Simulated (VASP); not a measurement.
Crystal: FeO.

```xyz
2
Lattice="1.5177 0.8762 2.5158 -1.5177 0.8762 2.5158 0.0000 -1.7525 2.5158" Properties=species:S:1:pos:R:3 pbc="T T T"
Fe    0.0000    0.0000    0.0000
O     0.0000    0.0000    3.7737
```

Base run:

| Item | Value |
| --- | --- |
| Program | VASP 6.6.1 |
| Functional | PBE |
| Potentials or basis | VASP PAW PBE potentials, release 64 (Fe, O) |
| Cutoff | 600 eV |
| k mesh | 8 × 8 × 8 |
| Occupations | gaussian, width 0.05 eV |
| Spin | collinear spin, ferromagnetic start |
| Starting moments | [3.81, 0.28] μB |
| Hubbard terms | Fe d U = 2.0 eV |

Its results: band gap on the k mesh zero (filled and empty bands overlap); pressure -0.7 GPa; net moment 4.00 μB per cell.

Q: The run is repeated on the same cell with these changes: spin from collinear spin, ferromagnetic start to collinear spin, zero start; moments at the start from [3.81, 0.28] to [0.0, 0.0]. What comes out?

A: Band gap on the k mesh 0.66 eV (least direct gap 1.11 eV); pressure -21.6 GPa; net moment 0.00 μB per cell.

Caveats: a cell with one magnetic atom can't hold antiferromagnetic order, which such compounds often take (at least some runs); the cell stands under tension (at least some runs); no moment was typed at the start, so none could form (at least some runs).

A k mesh can miss the band edges.

Timing: of two timed runs behind this (PBE+U single point; inputs of 2 atoms), the shorter needed 46 s of wall time and the longer 64 s, on one MPI rank of Intel Xeon 8481C. Launch command: `mpirun -np 1 vasp_std > vasp.out`. The hosts were shared with other jobs, which can slow a run.
